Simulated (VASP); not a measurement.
# InSb3 (Pm-3m) in VASP: single point with PBEsol

Aim: the single point of InSb3 with PBEsol.

All numbers are computed with VASP 6.6.1; they aren't measurements. Logs are shortened: lines on timing, memory, paths and dates and some standing lists are left out, and cuts for length are marked.

## Step 1: The cell of the first run

It takes space group Pm-3m (No. 221, cubic). Conventional cell: a = 4.806 Å, b = 4.806 Å, c = 4.806 Å, α = 90.00°, β = 90.00°, γ = 90.00°. Within 4.5 Å of In (site symmetry m-3m) lie 12 Sb at 3.40 Å. Sb (site symmetry 4/mmm) has 4 In at 3.40 Å and 8 Sb at 3.40 Å within 4.5 Å.

## Step 2: Single point, PBEsol

Input file INCAR:

```
SYSTEM = InSb3
  ALGO = Normal
  EDIFF = 1E-6
  ENCUT = 500
  GGA = PS
  GGA_COMPAT = .FALSE.
  ISIF = 2
  ISMEAR = 0
  LASPH = .TRUE.
  LCHARG = .FALSE.
  LREAL = .FALSE.
  LWAVE = .FALSE.
  NBANDS = 22
  NELM = 120
  PREC = Accurate
  SIGMA = 0.1
```

Input file KPOINTS:

```
k-points
0
G
  4 4 4
  0 0 0
```

Input file POSCAR:

```
InSb3
1.0
    4.8063670000      0.0000000000      0.0000000000
    0.0000000000      4.8063670000      0.0000000000
    0.0000000000      0.0000000000      4.8063670000
In Sb
1 3
Direct
    0.0000000000      0.0000000000      0.0000000000
    0.5000000000      0.0000000000      0.5000000000
    0.0000000000      0.5000000000      0.5000000000
    0.5000000000      0.5000000000      0.0000000000
```

Potentials or basis: VASP PAW PBE potentials, release 64 (In_d, Sb).

Run with:

```bash
$ cat potpaw_PBE.64/In_d/POTCAR potpaw_PBE.64/Sb/POTCAR > POTCAR
$ mpirun -np 1 vasp_std > vasp.out
```

OUTCAR:

```text
SYSTEM = InSb3
   EDIFF = 1E-6
   ENCUT = 500
   GGA = PS
   ISIF = 2
   ISMEAR = 0
   LASPH = .TRUE.
   LREAL = .FALSE.
   NELM = 120
   PREC = Accurate

 ion  position               nearest neighbor table
   1  0.000  0.000  0.000-   2 3.40   3 3.40   4 3.40   2 3.40   3 3.40   3 3.40   4 3.40   3 3.40
                             2 3.40   4 3.40   2 3.40   4 3.40
   2  0.500  0.000  0.500-   1 3.40   3 3.40   4 3.40   1 3.40   4 3.40   3 3.40   4 3.40   4 3.40
                             1 3.40   3 3.40   1 3.40   3 3.40
   3  0.000  0.500  0.500-   1 3.40   2 3.40   4 3.40   1 3.40   4 3.40   1 3.40   2 3.40   1 3.40
                             2 3.40   4 3.40   4 3.40   2 3.40
   4  0.500  0.500  0.000-   1 3.40   2 3.40   3 3.40   2 3.40   3 3.40   1 3.40   2 3.40   2 3.40
                             1 3.40   3 3.40   3 3.40   1 3.40

  LATTYP: Found a simple cubic cell.
 ALAT       =     4.8063670000

  Lattice vectors:

 A1 = (   4.8063670000,   0.0000000000,   0.0000000000)
 A2 = (   0.0000000000,   4.8063670000,   0.0000000000)
 A3 = (   0.0000000000,   0.0000000000,   4.8063670000)

Analysis of symmetry for initial positions (statically):
=====================================================================
 Subroutine PRICEL returns:
 Original cell was already a primitive cell.

 Routine SETGRP: Setting up the symmetry group for a
 simple cubic supercell.

 Subroutine GETGRP returns: Found 48 space group operations
 (whereof 48 operations were pure point group operations)
 out of a pool of 48 trial point group operations.

The static configuration has the point symmetry O_h .

Analysis of symmetry for dynamics (positions and initial velocities):
=====================================================================
 Subroutine PRICEL returns:
 Original cell was already a primitive cell.

 Routine SETGRP: Setting up the symmetry group for a
 simple cubic supercell.

 Subroutine GETGRP returns: Found 48 space group operations
 (whereof 48 operations were pure point group operations)
 out of a pool of 48 trial point group operations.

The dynamic configuration has the point symmetry O_h .

 Subroutine INISYM returns: Found 48 space group operations
 (whereof 48 operations are pure point group operations),
 and found     1 'primitive' translations

----------------------------------------------------------------------------------------

                                     Primitive cell

  volume of cell :     111.0327

  direct lattice vectors                    reciprocal lattice vectors
     4.806367000  0.000000000  0.000000000     0.208057354  0.000000000  0.000000000
     0.000000000  4.806367000  0.000000000     0.000000000  0.208057354  0.000000000
     0.000000000  0.000000000  4.806367000     0.000000000  0.000000000  0.208057354

  length of vectors
     4.806367000  4.806367000  4.806367000     0.208057354  0.208057354  0.208057354

  position of ions in fractional coordinates (direct lattice)
     0.000000000  0.000000000  0.000000000
     0.500000000  0.000000000  0.500000000
     0.000000000  0.500000000  0.500000000
     0.500000000  0.500000000  0.000000000

  ion indices of the primitive-cell ions
   primitive index   ion index
                 1           1
                 2           2
                 3           3
                 4           4

----------------------------------------------------------------------------------------

 KPOINTS: k-points

Automatic generation of k-mesh.
 Grid dimensions read from file:
 generate k-points for:    4    4    4

 Generating k-lattice:

  Cartesian coordinates                     Fractional coordinates (reciprocal lattice)
     0.052014338  0.000000000  0.000000000     0.250000000  0.000000000  0.000000000
     0.000000000  0.052014338  0.000000000     0.000000000  0.250000000  0.000000000
     0.000000000  0.000000000  0.052014338     0.000000000  0.000000000  0.250000000

  Length of vectors
     0.052014338  0.052014338  0.052014338

  Shift w.r.t. Gamma in fractional coordinates (k-lattice)
     0.000000000  0.000000000  0.000000000

 Subroutine IBZKPT returns following result:
 ===========================================

 Found     10 irreducible k-points:

 Following reciprocal coordinates:
            Coordinates               Weight
  0.000000  0.000000  0.000000      1.000000
  0.250000  0.000000  0.000000      6.000000
  0.500000  0.000000  0.000000      3.000000
  0.250000  0.250000  0.000000     12.000000
  0.500000  0.250000  0.000000     12.000000
  0.500000  0.500000  0.000000      3.000000
  0.250000  0.250000  0.250000      8.000000
  0.500000  0.250000  0.250000     12.000000
  0.500000  0.500000  0.250000      6.000000
  0.500000  0.500000  0.500000      1.000000
   k-points           NKPTS =     10   k-points in BZ     NKDIM =     10   number of bands    NBANDS=     22
   number of dos      NEDOS =    301   number of ions     NIONS =      4
   total plane-waves  NPLWV =  46656
   dimension x,y,z NGX =    36 NGY =   36 NGZ =   36
   dimension x,y,z NGXF=    72 NGYF=   72 NGZF=   72
   ions per type =               1   3
   NGX,Y,Z   is equivalent  to a cutoff of  12.45, 12.45, 12.45 a.u.
   NGXF,Y,Z  is equivalent  to a cutoff of  24.90, 24.90, 24.90 a.u.
 SYSTEM =  InSb3
   PREC   = accura    normal or accurate (medium, high low for compatibility)
   ISTART =      0    job   : 0-new  1-cont  2-samecut
   ICHARG =      2    charge: 1-file 2-atom 10-const
   ISPIN  =      1    spin polarized calculation?
   LNONCOLLINEAR =      F non collinear calculations
   LSORBIT =      F    spin-orbit coupling
   LASPH  =      T    aspherical Exc in radial PAW
   ENCUT  =  500.0 eV  36.75 Ry    6.06 a.u.   8.76  8.76  8.76*2*pi/ulx,y,z
   NELM   =    120;   NELMIN=  2; NELMDL= -5     # of ELM steps
   EDIFF  = 0.1E-05   stopping-criterion for ELM
   LREAL  =      F    real-space projection
[... 7 lines left out ...]
   TEBEG  =    0.0;   TEEND  =   0.0 temperature during run
   PSTRESS=    0.0 pullay stress
   NELECT =      28.0000    total number of electrons
   NUPDOWN=      -1.0000    fix difference up-down
   EMIN   =  10.00;   EMAX   =-10.00  energy-range for DOS
   EFERMI =   0.00;   METHOD = LEGACY
   ISMEAR =     0;   SIGMA  =   0.10  broadening in eV -4-tet -1-fermi 0-gaus
   EFERMI_NEDOS =   21; number of points for ismear=-14 and -15
   IALGO  =     38    algorithm
   IMIX   =      4    mixing-type and parameters
     AMIX     =   0.40;   BMIX     =  1.00
     AMIX_MAG =   1.60;   BMIX_MAG =  1.00
  volume/ion in A,a.u.               =      27.76       187.32
  Fermi-wavevector in a.u.,A,eV,Ry     =   1.034294  1.954532 14.555018  1.069764
  Thomas-Fermi vector in A             =   2.168582
   LORBIT       =      0    0 simple, 1 ext, 2 COOP (PROOUT), +10 PAW based schemes
   GGA     = PS    functional components
   LHFCALC =     F    Hartree Fock is set to
   AEXX    =    0.0000 exact exchange contribution
   IVDW    =     0    specifies the selected vdW correction
   LEPSILON=     F    determine dielectric tensor
   LRPA    =     F    only Hartree local field effects (RPA)
 non-spin polarized calculation
 Gauss-broadening in eV      SIGMA  =   0.10
  energy-cutoff  :      500.00
  volume of cell :      111.03
 maximum number of plane-waves:      2872
 NGX is ok and might be reduce to    36

 number of electron      28.0000010 magnetization

 Free energy of the ion-electron system (eV)
  ---------------------------------------------------
  ext. energy  EPLUGINS =         0.00000000
  ---------------------------------------------------
  free energy    TOTEN  =       -16.01307948 eV

  energy without entropy =      -15.99969775  energy(sigma->0) =      -16.00638861

 E-fermi :   7.4764     XC(G=0): -10.1771

 val. band max:        7.4669592792   @ k =   0.5000   0.2500   0.2500
 cond. band min:       7.8053762961   @ k =   0.2500   0.2500   0.2500
 fundamental gap:      0.3384170169
 Fermi energy:         7.4764366812

 k-point     1 :       0.0000    0.0000    0.0000
  band No.  band energies     occupation
      1      -6.8270      2.00000
      2      -6.8270      2.00000
      3      -6.8115      2.00000
      4      -6.8115      2.00000
      5      -6.8115      2.00000
      6      -4.4861      2.00000
[... 14 lines left out ...]
     21      12.5603      0.00000
     22      12.8653      0.00000

 k-point     2 :       0.2500    0.0000    0.0000
  band No.  band energies     occupation
      1      -6.8242      2.00000
      2      -6.8190      2.00000
      3      -6.8171      2.00000
      4      -6.8171      2.00000
      5      -6.8113      2.00000
      6      -4.1101      2.00000
[... 14 lines left out ...]
     21      12.9555      0.00000
     22      13.1576      0.00000

 k-point     3 :       0.5000    0.0000    0.0000
  band No.  band energies     occupation
      1      -6.8228      2.00000
      2      -6.8228      2.00000
      3      -6.8214      2.00000
      4      -6.8113      2.00000
      5      -6.8112      2.00000
      6      -3.3083      2.00000
[... 14 lines left out ...]
     21      11.6772      0.00000
     22      13.7529      0.00000
[... 126 lines left out ...]
 k-point     9 :       0.5000    0.5000    0.2500
  band No.  band energies     occupation
      1      -6.8461      2.00000
      2      -6.8329      2.00000
      3      -6.8329      2.00000
      4      -6.8038      2.00000
      5      -6.7953      2.00000
      6      -1.6187      2.00000
[... 14 lines left out ...]
     21      13.2673      0.00000
     22      15.5240      0.00000

 k-point    10 :       0.5000    0.5000    0.5000
  band No.  band energies     occupation
      1      -6.8439      2.00000
      2      -6.8439      2.00000
      3      -6.8439      2.00000
      4      -6.7944      2.00000
      5      -6.7944      2.00000
      6      -1.2924      2.00000
[... 14 lines left out ...]
     21      14.0272      0.00000
     22      16.0193      0.00000

------------------------ aborting loop because EDIFF is reached ----------------------------------------

  FORCE on cell =-STRESS in cart. coord.  units (eV):
  Direction    XX          YY          ZZ          XY          YZ          ZX
  --------------------------------------------------------------------------------------
  -------------------------------------------------------------------------------------
  Total       -1.6535948     -1.6535948     -1.6535948     -0.0000000      0.0000000     -0.0000000
  in kB      -23.8610138    -23.8610138    -23.8610138     -0.0000000      0.0000000     -0.0000000
  external PRESSURE =     -23.8610138 kB  Pullay stress =       0.0000000 kB

 VOLUME and BASIS-vectors are now :
 -----------------------------------------------------------------------------
  energy-cutoff  :      500.00
  volume of cell :      111.03
      direct lattice vectors                 reciprocal lattice vectors
     4.806367000  0.000000000  0.000000000     0.208057354  0.000000000  0.000000000
     0.000000000  4.806367000  0.000000000     0.000000000  0.208057354  0.000000000
     0.000000000  0.000000000  4.806367000     0.000000000  0.000000000  0.208057354

 POSITION                                       TOTAL-FORCE (eV/Angst)
 -----------------------------------------------------------------------------------
      0.00000      0.00000      0.00000         0.000000      0.000000      0.000000
      2.40318      0.00000      2.40318         0.000000      0.000000      0.000000
      0.00000      2.40318      2.40318         0.000000      0.000000      0.000000
      2.40318      2.40318      0.00000         0.000000      0.000000      0.000000
 -----------------------------------------------------------------------------------
    total drift:                                0.000000     -0.000000     -0.000000

  FREE ENERGIE OF THE ION-ELECTRON SYSTEM (eV)
  ---------------------------------------------------
  free  energy   TOTEN  =       -16.0130794765 eV

  energy  without entropy=      -15.9996977477  energy(sigma->0) =      -16.00638861
```

Run time: 13 s. Hardware: 1 thread of Intel Xeon 8481C, shared host; peak memory 0.21 GiB.

Results:

* Free energy: -16.0131 eV
* Pressure: -2.4 GPa
* Band gap on the k mesh: zero (bands 14 and 15 overlap by 4.58 eV)

Levels at points of the mesh, in eV from the Fermi level:
```
           k point  band 10  band 11  band 12  band 13  band 14  band 15  band 16  band 17  band 18  band 19
(0.00, 0.00, 0.00)    -4.08    -4.08    -3.44     0.68     0.68     0.68     1.92     1.92     1.92     4.92
(0.50, 0.00, 0.00)    -2.69    -2.69    -1.89    -1.89    -0.88    -0.67     2.20     2.38     2.38     2.60
(0.50, 0.50, 0.00)    -2.28    -1.42    -1.42    -1.15    -0.88    -0.88    -0.27     1.22     3.47     3.70
(0.50, 0.50, 0.50)    -4.76    -4.76    -4.76    -4.64     3.70     3.70     3.81     3.81     3.81     6.55
```

Caveat: the PAW data sets were made with another functional, which shifts forces and pressure a little; spin-orbit coupling is left out, which moves the levels of the heavy elements.

The gap in the log of VASP goes by the Fermi energy; the results here count the filled bands.